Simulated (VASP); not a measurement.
# InSe (P3m1) in VASP: a series of runs

InSe is run at these levels: PBEsol; tasks: single point.

Program: VASP 6.6.1. These are calculated values, not measurements. Logs are shortened: lines on timing, memory, paths and dates and some standing lists are left out, and cuts for length are marked.

## Step 1: The cell of the first run

It takes space group P3m1 (No. 156, trigonal). Conventional cell: a = 4.000 Å, b = 4.000 Å, c = 29.450 Å, α = 90.00°, β = 90.00°, γ = 120.00°. In (site symmetry 3m) has 3 Se at 2.64 Å and 1 In at 2.80 Å within 3.5 Å. In (site symmetry 3m) has 3 Se at 2.64 Å and 1 In at 2.80 Å within 3.5 Å. Within 3.5 Å of In (site symmetry 3m) lie 3 Se at 2.64 Å and 1 In at 2.80 Å. In (site symmetry 3m) has 3 Se at 2.64 Å and 1 In at 2.80 Å within 3.5 Å. Within 3.5 Å of In (site symmetry 3m) lie 3 Se at 2.64 Å and 1 In at 2.80 Å. Within 3.5 Å of In (site symmetry 3m) lie 3 Se at 2.64 Å and 1 In at 2.80 Å. Se (site symmetry 3m) has 3 In at 2.64 Å within 3.5 Å. Se (site symmetry 3m) has 3 In at 2.64 Å within 3.5 Å.

## Step 2: Single point, PBEsol (the distance across one plane changed)

Contents of INCAR:

```
PREC     = Accurate       # precision mode
ENCUT    = 500            # plane-wave cutoff, eV
EDIFF    = 1E-6           # SCF threshold, eV
ISMEAR   = 0              # smearing method
SIGMA    = 0.03           # smearing width, eV
LREAL    = F              # projectors in reciprocal space
LASPH    = T              # aspherical terms in the spheres
NELM     = 120            # most SCF steps
ALGO     = Normal         # electronic algorithm
ISIF     = 2              # what is computed and relaxed
LWAVE    = F              # write WAVECAR
LCHARG   = F              # write CHGCAR
GGA      = PS             # functional
NBANDS   = 69             # bands
GGA_COMPAT= F
```

Contents of KPOINTS:

```
Automatic mesh
0
Gamma
  10 10 2
```

Contents of POSCAR:

```
InSe
1.0
   -1.9999996503     -3.4641010095      0.0000000000
    1.9999996503     -3.4641010095      0.0000000000
    0.0000000000      0.0000000000     29.4500100000
In Se
6 6
Direct
    0.0000000000      0.0000000000      0.6584851846
    0.3333333333      0.3333333333      0.0936860555
    0.6666666667      0.6666666667      0.3760856201
    1.0000000000      1.0000000000      0.7535408781
    0.3333333333      0.3333333333      0.1887417490
    0.6666666667      0.6666666667      0.4711413135
    1.0000000000      1.0000000000      0.3327372869
    0.3333333333      0.3333333333      0.6151368515
    0.6666666667      0.6666666667      0.0503377224
    1.0000000000      1.0000000000      0.5144614067
    0.3333333333      0.3333333333      0.7968609713
    0.6666666667      0.6666666667      0.2320618422
```

Potentials or basis: VASP PAW PBE potentials, release 64 (In_d, Se).

The run is started by

```bash
$ cat potpaw_PBE.64/In_d/POTCAR potpaw_PBE.64/Se/POTCAR > POTCAR
$ mpirun -np 1 vasp_std > vasp.out
```

OUTCAR:

```text
PREC = Accurate
   ENCUT = 500
   EDIFF = 1E-6
   ISMEAR = 0
   LREAL = F
   LASPH = T
   NELM = 120
   ISIF = 2
   GGA = PS

 ion  position               nearest neighbor table
   1  0.000  0.000  0.658-   8 2.64   8 2.64   8 2.64   4 2.80
   2  0.333  0.333  0.094-   9 2.64   9 2.64   9 2.64   5 2.80
   3  0.667  0.667  0.376-   7 2.64   7 2.64   7 2.64   6 2.80
   4  0.000  0.000  0.754-  11 2.64  11 2.64  11 2.64   1 2.80
   5  0.333  0.333  0.189-  12 2.64  12 2.64  12 2.64   2 2.80
   6  0.667  0.667  0.471-  10 2.64  10 2.64  10 2.64   3 2.80
   7  0.000  0.000  0.333-   3 2.64   3 2.64   3 2.64
   8  0.333  0.333  0.615-   1 2.64   1 2.64   1 2.64
   9  0.667  0.667  0.050-   2 2.64   2 2.64   2 2.64
  10  0.000  0.000  0.514-   6 2.64   6 2.64   6 2.64
  11  0.333  0.333  0.797-   4 2.64   4 2.64   4 2.64
  12  0.667  0.667  0.232-   5 2.64   5 2.64   5 2.64

  LATTYP: Found a hexagonal cell.
 ALAT       =     3.9999993007
 C/A-ratio  =     7.3625037872

  Lattice vectors:

 A1 = (  -1.9999996503,   3.4641010095,   0.0000000000)
 A2 = (  -1.9999996503,  -3.4641010095,   0.0000000000)
 A3 = (   0.0000000000,   0.0000000000,  29.4500100000)

Analysis of symmetry for initial positions (statically):
=====================================================================
 Subroutine PRICEL returns:
 Original cell was already a primitive cell.

 Routine SETGRP: Setting up the symmetry group for a
 hexagonal supercell.

 Subroutine GETGRP returns: Found  6 space group operations
 (whereof  6 operations were pure point group operations)
 out of a pool of 24 trial point group operations.

The static configuration has the point symmetry C_3v.

Analysis of symmetry for dynamics (positions and initial velocities):
=====================================================================
 Subroutine PRICEL returns:
 Original cell was already a primitive cell.

 Routine SETGRP: Setting up the symmetry group for a
 hexagonal supercell.

 Subroutine GETGRP returns: Found  6 space group operations
 (whereof  6 operations were pure point group operations)
 out of a pool of 24 trial point group operations.

The dynamic configuration has the point symmetry C_3v.

 Subroutine INISYM returns: Found  6 space group operations
 (whereof  6 operations are pure point group operations),
 and found     1 'primitive' translations

----------------------------------------------------------------------------------------

                                     Primitive cell

  volume of cell :     408.0712

  direct lattice vectors                    reciprocal lattice vectors
    -1.999999650 -3.464101010  0.000000000    -0.250000044 -0.144337593  0.000000000
     1.999999650 -3.464101010  0.000000000     0.250000044 -0.144337593  0.000000000
     0.000000000  0.000000000 29.450010000     0.000000000  0.000000000  0.033955846

  length of vectors
     3.999999301  3.999999301 29.450010000     0.288675185  0.288675185  0.033955846

  position of ions in fractional coordinates (direct lattice)
     0.000000000  0.000000000  0.658485185
     0.333333333  0.333333333  0.093686056
     0.666666667  0.666666667  0.376085620
     0.000000000  0.000000000  0.753540878
     0.333333333  0.333333333  0.188741749
     0.666666667  0.666666667  0.471141313
     0.000000000  0.000000000  0.332737287
     0.333333333  0.333333333  0.615136851
     0.666666667  0.666666667  0.050337722
     0.000000000  0.000000000  0.514461407
     0.333333333  0.333333333  0.796860971
     0.666666667  0.666666667  0.232061842

  ion indices of the primitive-cell ions
   primitive index   ion index
                 1           1
                 2           2
                 3           3
                 4           4
                 5           5
                 6           6
                 7           7
                 8           8
                 9           9
                10          10
                11          11
                12          12

----------------------------------------------------------------------------------------

 KPOINTS: Automatic mesh

Automatic generation of k-mesh.
 Grid dimensions read from file:
 generate k-points for:   10   10    2

 Generating k-lattice:

  Cartesian coordinates                     Fractional coordinates (reciprocal lattice)
    -0.025000004 -0.014433759  0.000000000     0.100000000 -0.000000000  0.000000000
     0.025000004 -0.014433759  0.000000000    -0.000000000  0.100000000  0.000000000
     0.000000000  0.000000000  0.016977923     0.000000000  0.000000000  0.500000000

  Length of vectors
     0.028867519  0.028867519  0.016977923

  Shift w.r.t. Gamma in fractional coordinates (k-lattice)
     0.000000000  0.000000000  0.000000000

 Subroutine IBZKPT returns following result:
 ===========================================

 Found     28 irreducible k-points:

 Following reciprocal coordinates:
            Coordinates               Weight
  0.000000  0.000000  0.000000      1.000000
  0.100000  0.000000  0.000000      6.000000
  0.200000  0.000000  0.000000      6.000000
  0.300000  0.000000  0.000000      6.000000
  0.400000  0.000000  0.000000      6.000000
  0.500000 -0.000000  0.000000      3.000000
[... 16 lines left out ...]
  0.400000  0.100000  0.500000     12.000000
  0.500000  0.100000  0.500000     12.000000
 [... further k-points ...]
   k-points           NKPTS =     28   k-points in BZ     NKDIM =     28   number of bands    NBANDS=     69
   number of dos      NEDOS =    301   number of ions     NIONS =     12
   total plane-waves  NPLWV = 194400
   dimension x,y,z NGX =    30 NGY =   30 NGZ =  216
   dimension x,y,z NGXF=    60 NGYF=   60 NGZF=  432
   ions per type =               6   6
   NGX,Y,Z   is equivalent  to a cutoff of  12.47, 12.47, 12.19 a.u.
   NGXF,Y,Z  is equivalent  to a cutoff of  24.94, 24.94, 24.39 a.u.
 SYSTEM =  unknown system
   PREC   = accura    normal or accurate (medium, high low for compatibility)
   ISTART =      0    job   : 0-new  1-cont  2-samecut
   ICHARG =      2    charge: 1-file 2-atom 10-const
   ISPIN  =      1    spin polarized calculation?
   LNONCOLLINEAR =      F non collinear calculations
   LSORBIT =      F    spin-orbit coupling
   LASPH  =      T    aspherical Exc in radial PAW
   ENCUT  =  500.0 eV  36.75 Ry    6.06 a.u.   7.29  7.29 53.69*2*pi/ulx,y,z
   NELM   =    120;   NELMIN=  2; NELMDL= -5     # of ELM steps
   EDIFF  = 0.1E-05   stopping-criterion for ELM
   LREAL  =      F    real-space projection
[... 7 lines left out ...]
   TEBEG  =    0.0;   TEEND  =   0.0 temperature during run
   PSTRESS=    0.0 pullay stress
   NELECT =     114.0000    total number of electrons
   NUPDOWN=      -1.0000    fix difference up-down
   EMIN   =  10.00;   EMAX   =-10.00  energy-range for DOS
   EFERMI =   0.00;   METHOD = LEGACY
   ISMEAR =     0;   SIGMA  =   0.03  broadening in eV -4-tet -1-fermi 0-gaus
   EFERMI_NEDOS =   21; number of points for ismear=-14 and -15
   IALGO  =     38    algorithm
   IMIX   =      4    mixing-type and parameters
     AMIX     =   0.40;   BMIX     =  1.00
     AMIX_MAG =   1.60;   BMIX_MAG =  1.00
  volume/ion in A,a.u.               =      34.01       229.48
  Fermi-wavevector in a.u.,A,eV,Ry     =   1.070199  2.022383 15.583100  1.145326
  Thomas-Fermi vector in A             =   2.205902
   LORBIT       =      0    0 simple, 1 ext, 2 COOP (PROOUT), +10 PAW based schemes
   GGA     = PS    functional components
   LHFCALC =     F    Hartree Fock is set to
   AEXX    =    0.0000 exact exchange contribution
   IVDW    =     0    specifies the selected vdW correction
   LEPSILON=     F    determine dielectric tensor
   LRPA    =     F    only Hartree local field effects (RPA)
 non-spin polarized calculation
 Gauss-broadening in eV      SIGMA  =   0.03
  energy-cutoff  :      500.00
  volume of cell :      408.07
 maximum number of plane-waves:     10440
 NGX is ok and might be reduce to    30

 number of electron     113.9999997 magnetization

 Free energy of the ion-electron system (eV)
  ---------------------------------------------------
  ext. energy  EPLUGINS =         0.00000000
  ---------------------------------------------------
  free energy    TOTEN  =       -46.74331636 eV

  energy without entropy =      -46.74331636  energy(sigma->0) =      -46.74331636

 E-fermi :   2.6181     XC(G=0):  -8.0379

 val. band max:        2.4430099742   @ k =   0.1000   0.0000   0.5000
 cond. band min:       3.2039139297   @ k =   0.0000   0.0000   0.5000
 fundamental gap:      0.7609039555
 Fermi energy:         2.6180747254

 k-point     1 :       0.0000    0.0000    0.0000
  band No.  band energies     occupation
      1     -12.0572      2.00000
      2     -12.0476      2.00000
      3     -12.0404      2.00000
      4     -11.8724      2.00000
      5     -11.8724      2.00000
      6     -11.8636      2.00000
[... 61 lines left out ...]
     68       7.0182      0.00000
     69       7.0182      0.00000

 k-point     2 :       0.1000    0.0000    0.0000
  band No.  band energies     occupation
      1     -12.0591      2.00000
      2     -12.0493      2.00000
      3     -12.0421      2.00000
      4     -11.9132      2.00000
      5     -11.9028      2.00000
      6     -11.8955      2.00000
[... 61 lines left out ...]
     68       7.0970      0.00000
     69       7.1345      0.00000

 k-point     3 :       0.2000    0.0000    0.0000
  band No.  band energies     occupation
      1     -12.0823      2.00000
      2     -12.0708      2.00000
      3     -12.0640      2.00000
      4     -11.9770      2.00000
      5     -11.9666      2.00000
      6     -11.9590      2.00000
[... 1501 lines left out ...]
     68       6.7840      0.00000
     69       6.8460      0.00000

 k-point    24 :       0.5000    0.1000    0.5000
  band No.  band energies     occupation
      1     -12.2133      2.00000
      2     -12.2006      2.00000
      3     -12.1939      2.00000
      4     -12.1166      2.00000
      5     -12.1033      2.00000
      6     -12.0962      2.00000
[... 61 lines left out ...]
     68       6.6112      0.00000
     69       6.6747      0.00000

 [... further k-points ...]

------------------------ aborting loop because EDIFF is reached ----------------------------------------

  FORCE on cell =-STRESS in cart. coord.  units (eV):
  Direction    XX          YY          ZZ          XY          YZ          ZX
  --------------------------------------------------------------------------------------
  -------------------------------------------------------------------------------------
  Total        0.7600243      0.7600243     -0.3509590      0.0000000      0.0000000      0.0000000
  in kB        2.9840229      2.9840229     -1.3779424      0.0000000      0.0000000      0.0000000
  external PRESSURE =       1.5300345 kB  Pullay stress =       0.0000000 kB

 VOLUME and BASIS-vectors are now :
 -----------------------------------------------------------------------------
  energy-cutoff  :      500.00
  volume of cell :      408.07
      direct lattice vectors                 reciprocal lattice vectors
    -1.999999650 -3.464101010  0.000000000    -0.250000044 -0.144337593  0.000000000
     1.999999650 -3.464101010  0.000000000     0.250000044 -0.144337593  0.000000000
     0.000000000  0.000000000 29.450010000     0.000000000  0.000000000  0.033955846

 POSITION                                       TOTAL-FORCE (eV/Angst)
 -----------------------------------------------------------------------------------
      0.00000      0.00000     19.39240         0.000000      0.000000      0.185520
      0.00000     -2.30940      2.75906         0.000000     -0.000000      0.159520
      0.00000     -4.61880     11.07573         0.000000      0.000000      0.175475
      0.00000      0.00000     22.19179        -0.000000     -0.000000     -0.163802
      0.00000     -2.30940      5.55845        -0.000000     -0.000000     -0.186345
      0.00000     -4.61880     13.87512        -0.000000      0.000000     -0.174990
      0.00000      0.00000      9.79912        -0.000000     -0.000000     -0.029095
      0.00000     -2.30940     18.11579         0.000000      0.000000     -0.031254
      0.00000     -4.61880      1.48245        -0.000000     -0.000000     -0.042905
      0.00000      0.00000     15.15089        -0.000000     -0.000000      0.028764
      0.00000     -2.30940     23.46756         0.000000      0.000000      0.047205
      0.00000     -4.61880      6.83422        -0.000000     -0.000000      0.031907
 -----------------------------------------------------------------------------------
    total drift:                                0.000000      0.000000     -0.000540

  FREE ENERGIE OF THE ION-ELECTRON SYSTEM (eV)
  ---------------------------------------------------
  free  energy   TOTEN  =       -46.7433163624 eV

  energy  without entropy=      -46.7433163624  energy(sigma->0) =      -46.74331636
```

Run time: 11 min. Hardware: 1 thread of Intel Xeon 6975P-C (Granite Rapids), shared host; peak memory 0.81 GiB.

What came out:

```yaml
Free_energy: -46.7433 eV
Pressure: 0.2 GPa
Largest_force: 0.186 eV/Å
Band_gap_on_the_k_mesh: 0.76 eV (least direct gap 0.82 eV)
```

Forces in eV/Å, atoms in the order of the input:
```
In   0.000  0.000  0.186
In   0.000  0.000  0.160
In   0.000  0.000  0.175
In   0.000  0.000 -0.164
In   0.000  0.000 -0.186
In   0.000  0.000 -0.175
Se   0.000  0.000 -0.029
Se   0.000  0.000 -0.031
Se   0.000  0.000 -0.043
Se   0.000  0.000  0.029
Se   0.000  0.000  0.047
Se   0.000  0.000  0.032
```

Levels at points of the mesh, in eV from the valence-band top:
```tsv
k point	band 54	band 55	band 56	band 57	band 58	band 59	band 60	band 61
(0.00, 0.00, 0.00)	-0.89	-0.89	-0.65	-0.07	0.77	1.28	1.75	2.24
(0.50, 0.00, 0.00)	-1.81	-1.49	-1.45	-1.34	1.44	1.44	1.73	1.77
(0.00, 0.00, 0.50)	-0.89	-0.89	-0.66	-0.06	0.76	1.30	1.74	2.25
(0.50, 0.00, 0.50)	-1.81	-1.49	-1.45	-1.34	1.44	1.44	1.74	1.77
```

Caveat: the cell differs from its parent crystal (the distance across one plane changed); the PAW data sets were made with another functional, which shifts forces and pressure a little; spin-orbit coupling is left out, which moves the levels of the heavy elements.

## Step 3: Single point, PBEsol (the distance across one plane changed)

Contents of INCAR:

```
SYSTEM = InSe
ALGO = Normal ; EDIFF = 1E-6
ENCUT = 500 ; GGA = PS
GGA_COMPAT = .FALSE. ; ISIF = 2
ISMEAR = 0 ; LASPH = .TRUE.
LCHARG = .TRUE. ; LELF = .TRUE.
LREAL = .FALSE. ; LVHAR = .TRUE.
LWAVE = .FALSE. ; NBANDS = 69
NELM = 120 ; PREC = Accurate
SIGMA = 0.03
```

Contents of KPOINTS:

```
k-points
0
G
  10 10 2
  0 0 0
```

Contents of POSCAR:

```
InSe
1.0
   -1.9999996503     -3.4641010095      0.0000000000
    1.9999996503     -3.4641010095      0.0000000000
    0.0000000000      0.0000000000     24.6500100000
In Se
6 6
Direct
    0.0000000000      0.0000000000      0.7867094282
    0.3333333333      0.3333333333      0.1119291746
    0.6666666667      0.6666666667      0.4493193014
    1.0000000000      1.0000000000      0.9002749449
    0.3333333333      0.3333333333      0.2254946913
    0.6666666667      0.6666666667      0.5628848181
    1.0000000000      1.0000000000      0.3975299169
    0.3333333333      0.3333333333      0.7349200437
    0.6666666667      0.6666666667      0.0601397901
    1.0000000000      1.0000000000      0.6146404635
    0.3333333333      0.3333333333      0.9520305904
    0.6666666667      0.6666666667      0.2772503367
```

Potentials or basis: VASP PAW PBE potentials, release 64 (In_d, Se).

The run is started by

```bash
$ cat potpaw_PBE.64/In_d/POTCAR potpaw_PBE.64/Se/POTCAR > POTCAR
$ mpirun -np 1 vasp_std > vasp.out
```

Wall time 10 min (1 thread of Intel Xeon Platinum 8559C (Emerald Rapids), shared host); peak memory 0.66 GiB.

Results (log left out):

```
Free energy            : -46.7501 eV
Pressure               : 0.5 GPa
Largest force          : 0.220 eV/Å
Band gap on the k mesh : 0.24 eV
```

Forces on the atoms (eV/Å):
```
In   0.000  0.000  0.174
In   0.000  0.000  0.220
In   0.000  0.000  0.176
In   0.000  0.000 -0.210
In   0.000  0.000 -0.169
In   0.000  0.000 -0.175
Se   0.000  0.000 -0.030
Se   0.000  0.000 -0.030
Se   0.000  0.000  0.078
Se   0.000  0.000  0.029
Se   0.000  0.000 -0.091
Se   0.000  0.000  0.029
```

Stress tensor (GPa, compression positive):
```
0.64 0.00 0.00
0.00 0.64 0.00
0.00 0.00 0.20
```

Levels at points of the mesh, in eV from the valence-band top:
| k point | band 55 | band 56 | band 57 | band 58 | band 59 | band 60 |
| --- | --- | --- | --- | --- | --- | --- |
| (0.00, 0.00, 0.00) | -1.19 | -0.68 | -0.63 | 0.82 | 0.88 | 1.73 |
| (0.50, 0.00, 0.00) | -1.80 | -1.76 | -1.55 | 0.96 | 1.15 | 1.21 |
| (0.00, 0.00, 0.50) | -1.18 | -1.18 | 0.00 | 0.24 | 1.39 | 1.48 |
| (0.50, 0.00, 0.50) | -1.72 | -1.71 | -1.67 | 0.98 | 1.15 | 1.23 |

Caveat: the cell differs from its parent crystal (the distance across one plane changed); the PAW data sets were made with another functional, which shifts forces and pressure a little; spin-orbit coupling is left out, which moves the levels of the heavy elements; this functional lacks dispersion, which binds layers or chains, so the pressure and a relaxed spacing across them are unreliable. A k mesh can miss the band edges.

(Part 1 of 2 ends here.)
